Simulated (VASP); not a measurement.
# Ba (Fm-3m) in VASP: single point with PBEsol

Aim: the single point of Ba with PBEsol.

All numbers are computed with VASP 6.6.1; they aren't measurements. Logs are shortened: lines on timing, memory, paths and dates and some standing lists are left out, and cuts for length are marked.

## (1) The cell of the first run

The structure is cubic, space group Fm-3m (No. 225). The conventional cell has a = 4.541 Å, b = 4.541 Å, c = 4.541 Å, α = 90.00°, β = 90.00°, γ = 90.00°. Ba (site symmetry m-3m) has 12 Ba at 3.21 Å within 4.2 Å.

This isn't the form of Ba at room conditions, which is bcc.

## (2) Single point, PBEsol

INCAR reads:

```
SYSTEM = Ba
ALGO     = Normal         ! electronic algorithm
EDIFF    = 1E-6           ! SCF threshold, eV
ENCUT    = 500            ! plane-wave cutoff, eV
GGA      = PS             ! functional
GGA_COMPAT= .FALSE.      
ISIF     = 2              ! what is computed and relaxed
ISMEAR   = 0              ! smearing method
LASPH    = .TRUE.         ! aspherical terms in the spheres
LCHARG   = .FALSE.        ! write CHGCAR
LREAL    = .FALSE.        ! projectors in reciprocal space
LWAVE    = .FALSE.        ! write WAVECAR
NBANDS   = 11             ! bands
NELM     = 120            ! most SCF steps
PREC     = Accurate       ! precision mode
SIGMA    = 0.025          ! smearing width, eV
```

KPOINTS reads:

```
k-points
0
G
  12 12 12
  0 0 0
```

POSCAR reads:

```
Ba
1.0
    0.0000000000      2.2702527750      2.2702527750
    2.2702527750      0.0000000000      2.2702527750
    2.2702527750      2.2702527750      0.0000000000
Ba
1
Direct
    0.0000000000      0.0000000000      0.0000000000
```

Potentials or basis: VASP PAW PBE potentials, release 64 (Ba_sv).

Launch:

```bash
cat potpaw_PBE.64/Ba_sv/POTCAR > POTCAR
mpirun -np 1 vasp_std > vasp.out
```

OUTCAR:

```text
SYSTEM = Ba
   EDIFF = 1E-6
   ENCUT = 500
   GGA = PS
   ISIF = 2
   ISMEAR = 0
   LASPH = .TRUE.
   LREAL = .FALSE.
   NELM = 120
   PREC = Accurate

 ion  position               nearest neighbor table
   1  0.000  0.000  0.000-

  LATTYP: Found a face centered cubic cell.
 ALAT       =     4.5405055500

  Lattice vectors:

 A1 = (   0.0000000000,   2.2702527750,   2.2702527750)
 A2 = (   2.2702527750,   0.0000000000,   2.2702527750)
 A3 = (   2.2702527750,   2.2702527750,   0.0000000000)

Analysis of symmetry for initial positions (statically):
=====================================================================
 Subroutine PRICEL returns:
 Original cell was already a primitive cell.

 Routine SETGRP: Setting up the symmetry group for a
 face centered cubic supercell.

 Subroutine GETGRP returns: Found 48 space group operations
 (whereof 48 operations were pure point group operations)
 out of a pool of 48 trial point group operations.

The static configuration has the point symmetry O_h .

Analysis of symmetry for dynamics (positions and initial velocities):
=====================================================================
 Subroutine PRICEL returns:
 Original cell was already a primitive cell.

 Routine SETGRP: Setting up the symmetry group for a
 face centered cubic supercell.

 Subroutine GETGRP returns: Found 48 space group operations
 (whereof 48 operations were pure point group operations)
 out of a pool of 48 trial point group operations.

The dynamic configuration has the point symmetry O_h .

 Subroutine INISYM returns: Found 48 space group operations
 (whereof 48 operations are pure point group operations),
 and found     1 'primitive' translations

----------------------------------------------------------------------------------------

                                     Primitive cell

  volume of cell :      23.4020

  direct lattice vectors                    reciprocal lattice vectors
     0.000000000  2.270252775  2.270252775    -0.220239792  0.220239792  0.220239792
     2.270252775  0.000000000  2.270252775     0.220239792 -0.220239792  0.220239792
     2.270252775  2.270252775  0.000000000     0.220239792  0.220239792 -0.220239792

  length of vectors
     3.210622264  3.210622264  3.210622264     0.381466510  0.381466510  0.381466510

  position of ions in fractional coordinates (direct lattice)
     0.000000000  0.000000000  0.000000000

  ion indices of the primitive-cell ions
   primitive index   ion index
                 1           1

----------------------------------------------------------------------------------------

 KPOINTS: k-points

Automatic generation of k-mesh.
 Grid dimensions read from file:
 generate k-points for:   12   12   12

 Generating k-lattice:

  Cartesian coordinates                     Fractional coordinates (reciprocal lattice)
    -0.018353316  0.018353316  0.018353316     0.083333333  0.000000000  0.000000000
     0.018353316 -0.018353316  0.018353316     0.000000000  0.083333333  0.000000000
     0.018353316  0.018353316 -0.018353316     0.000000000  0.000000000  0.083333333

  Length of vectors
     0.031788876  0.031788876  0.031788876

  Shift w.r.t. Gamma in fractional coordinates (k-lattice)
     0.000000000  0.000000000  0.000000000

 Subroutine IBZKPT returns following result:
 ===========================================

 Found     72 irreducible k-points:

 Following reciprocal coordinates:
            Coordinates               Weight
  0.000000  0.000000  0.000000      1.000000
  0.083333  0.000000  0.000000      8.000000
  0.166667  0.000000  0.000000      8.000000
  0.250000  0.000000  0.000000      8.000000
  0.333333  0.000000  0.000000      8.000000
  0.416667  0.000000  0.000000      8.000000
[... 16 lines left out ...]
  0.500000  0.166667  0.000000     24.000000
 -0.416667  0.166667  0.000000     24.000000
 [... further k-points ...]
   k-points           NKPTS =     72   k-points in BZ     NKDIM =     72   number of bands    NBANDS=     11
   number of dos      NEDOS =    301   number of ions     NIONS =      1
   total plane-waves  NPLWV =  13824
   dimension x,y,z NGX =    24 NGY =   24 NGZ =   24
   dimension x,y,z NGXF=    48 NGYF=   48 NGZF=   48
   ions per type =               1
   NGX,Y,Z   is equivalent  to a cutoff of  12.43, 12.43, 12.43 a.u.
   NGXF,Y,Z  is equivalent  to a cutoff of  24.85, 24.85, 24.85 a.u.
 SYSTEM =  Ba
   PREC   = accura    normal or accurate (medium, high low for compatibility)
   ISTART =      0    job   : 0-new  1-cont  2-samecut
   ICHARG =      2    charge: 1-file 2-atom 10-const
   ISPIN  =      1    spin polarized calculation?
   LNONCOLLINEAR =      F non collinear calculations
   LSORBIT =      F    spin-orbit coupling
   LASPH  =      T    aspherical Exc in radial PAW
   ENCUT  =  500.0 eV  36.75 Ry    6.06 a.u.   5.85  5.85  5.85*2*pi/ulx,y,z
   NELM   =    120;   NELMIN=  2; NELMDL= -5     # of ELM steps
   EDIFF  = 0.1E-05   stopping-criterion for ELM
   LREAL  =      F    real-space projection
   EDIFFG = 0.1E-04   stopping-criterion for IOM
   NSW    =      0    number of steps for IOM
   IBRION =     -1    ionic relax: 0-MD 1-quasi-New 2-CG
   NFREE  =      0    steps in history (QN), initial steepest desc. (CG)
   ISIF   =      2    stress and relaxation
   ISYM   =      2    0-nonsym 1-usesym 2-fastsym
   POTIM  = 0.5000    time-step for ionic-motion
   TEBEG  =    0.0;   TEEND  =   0.0 temperature during run
   PSTRESS=    0.0 pullay stress
   NELECT =      10.0000    total number of electrons
   NUPDOWN=      -1.0000    fix difference up-down
   EMIN   =  10.00;   EMAX   =-10.00  energy-range for DOS
   EFERMI =   0.00;   METHOD = LEGACY
   ISMEAR =     0;   SIGMA  =   0.03  broadening in eV -4-tet -1-fermi 0-gaus
   EFERMI_NEDOS =   21; number of points for ismear=-14 and -15
   IALGO  =     38    algorithm
   IMIX   =      4    mixing-type and parameters
     AMIX     =   0.40;   BMIX     =  1.00
     AMIX_MAG =   1.60;   BMIX_MAG =  1.00
  volume/ion in A,a.u.               =      23.40       157.92
  Fermi-wavevector in a.u.,A,eV,Ry     =   1.233078  2.330180 20.687411  1.520482
  Thomas-Fermi vector in A             =   2.367823
   LORBIT       =      0    0 simple, 1 ext, 2 COOP (PROOUT), +10 PAW based schemes
   GGA     = PS    functional components
   LHFCALC =     F    Hartree Fock is set to
   AEXX    =    0.0000 exact exchange contribution
   IVDW    =     0    specifies the selected vdW correction
   LEPSILON=     F    determine dielectric tensor
   LRPA    =     F    only Hartree local field effects (RPA)
 non-spin polarized calculation
 Gauss-broadening in eV      SIGMA  =   0.03
  energy-cutoff  :      500.00
  volume of cell :       23.40
 maximum number of plane-waves:       609
   NGX = 11   NGY = 11   NGZ = 11

 number of electron      10.0000000 magnetization

 number of electron       9.9999999 magnetization

 Free energy of the ion-electron system (eV)
  ---------------------------------------------------
  ext. energy  EPLUGINS =         0.00000000
  ---------------------------------------------------
  free energy    TOTEN  =        -0.38998399 eV

  energy without entropy =       -0.38986306  energy(sigma->0) =       -0.38992353

 E-fermi :   6.8059     XC(G=0): -11.5090

 val. band max:        6.7746165119   @ k =   0.4167   0.1667   0.0833
 cond. band min:       6.8383573906   @ k =  -0.4167   0.4167   0.1667
 fundamental gap:      0.0637408787
 Fermi energy:         6.8059183485

 k-point     1 :       0.0000    0.0000    0.0000
  band No.  band energies     occupation
      1     -22.7718      2.00000
      2      -4.1957      2.00000
      3      -4.1957      2.00000
      4      -4.1957      2.00000
      5       6.3137      2.00000
      6       9.2236      0.00000
      7       9.2236      0.00000
      8       9.2236      0.00000
      9      13.8800      0.00000
     10      13.8800      0.00000
     11      14.7935      0.00000

 k-point     2 :       0.0833    0.0000    0.0000
  band No.  band energies     occupation
      1     -22.6902      2.00000
      2      -4.7272      2.00000
      3      -4.2535      2.00000
      4      -4.2535      2.00000
      5       6.7420      1.99970
      6       8.9336      0.00000
      7       9.4163      0.00000
      8       9.4163      0.00000
      9      13.4548      0.00000
     10      13.4548      0.00000
     11      15.6534      0.00000

 k-point     3 :       0.1667    0.0000    0.0000
  band No.  band energies     occupation
      1     -22.4574      2.00000
      2      -5.9951      2.00000
      3      -4.4049      2.00000
      4      -4.4049      2.00000
      5       6.9802      0.00000
      6       9.3129      0.00000
      7       9.7793      0.00000
      8       9.7793      0.00000
      9      12.9027      0.00000
     10      12.9027      0.00000
     11      16.6180      0.00000

 k-point     4 :       0.2500    0.0000    0.0000
  band No.  band energies     occupation
      1     -22.1125      2.00000
      2      -7.4728      2.00000
      3      -4.5980      2.00000
      4      -4.5980      2.00000
      5       6.4022      2.00000
      6       9.7041      0.00000
      7       9.7041      0.00000
      8      10.9670      0.00000
      9      13.3285      0.00000
     10      13.3285      0.00000
     11      15.7922      0.00000
[... 239 lines left out ...]
 k-point    22 :       0.4167    0.1667    0.0000
  band No.  band energies     occupation
      1     -21.4117      2.00000
      2      -8.9522      2.00000
      3      -5.7861      2.00000
      4      -5.3987      2.00000
      5       6.0983      2.00000
      6       8.0590      0.00000
      7      10.6759      0.00000
      8      10.7197      0.00000
      9      16.7028      0.00000
     10      17.6273      0.00000
     11      18.5030      0.00000

 k-point    23 :       0.5000    0.1667    0.0000
  band No.  band energies     occupation
      1     -21.1784      2.00000
      2      -9.5577      2.00000
      3      -6.1247      2.00000
      4      -5.3633      2.00000
      5       6.0851      2.00000
      6       7.9604      0.00000
      7      10.2234      0.00000
      8      12.0228      0.00000
      9      16.8664      0.00000
     10      17.9812      0.00000
     11      19.8407      0.00000

 k-point    24 :      -0.4167    0.1667    0.0000
  band No.  band energies     occupation
      1     -21.1452      2.00000
      2      -9.6284      2.00000
      3      -6.3401      2.00000
      4      -5.2132      2.00000
      5       6.3462      2.00000
      6       7.9213      0.00000
      7       9.9430      0.00000
      8      12.8333      0.00000
      9      16.1919      0.00000
     10      17.1452      0.00000
     11      19.5924      0.00000

 [... further k-points ...]

------------------------ aborting loop because EDIFF is reached ----------------------------------------

  FORCE on cell =-STRESS in cart. coord.  units (eV):
  Direction    XX          YY          ZZ          XY          YZ          ZX
  --------------------------------------------------------------------------------------
  -------------------------------------------------------------------------------------
  Total        5.2063087      5.2063087      5.2063087     -0.0000000     -0.0000000      0.0000000
  in kB      356.4411687    356.4411687    356.4411687     -0.0000000     -0.0000000      0.0000000
  external PRESSURE =     356.4411687 kB  Pullay stress =       0.0000000 kB

 VOLUME and BASIS-vectors are now :
 -----------------------------------------------------------------------------
  energy-cutoff  :      500.00
  volume of cell :       23.40
      direct lattice vectors                 reciprocal lattice vectors
     0.000000000  2.270252775  2.270252775    -0.220239792  0.220239792  0.220239792
     2.270252775  0.000000000  2.270252775     0.220239792 -0.220239792  0.220239792
     2.270252775  2.270252775  0.000000000     0.220239792  0.220239792 -0.220239792

 POSITION                                       TOTAL-FORCE (eV/Angst)
 -----------------------------------------------------------------------------------
      0.00000      0.00000      0.00000         0.000000      0.000000      0.000000
 -----------------------------------------------------------------------------------
    total drift:                                0.000000     -0.000000     -0.000000

  FREE ENERGIE OF THE ION-ELECTRON SYSTEM (eV)
  ---------------------------------------------------
  free  energy   TOTEN  =        -0.3899839935 eV

  energy  without entropy=       -0.3898630599  energy(sigma->0) =       -0.38992353
```

It took 13 s on 1 thread of Intel Xeon 8481C, shared host; peak memory 0.14 GiB.

What came out:

| Property | Result |
| --- | --- |
| Free energy | -0.3900 eV |
| Pressure | 35.6 GPa |
| Band gap on the k mesh | zero (bands 5 and 6 overlap by 3.87 eV) |

Caveat: the cell stands under pressure; the PAW data sets were made with another functional, which shifts forces and pressure a little; spin-orbit coupling is left out, which moves the levels of the heavy elements.

The gap in the log of VASP goes by the Fermi energy; the results here count the filled bands.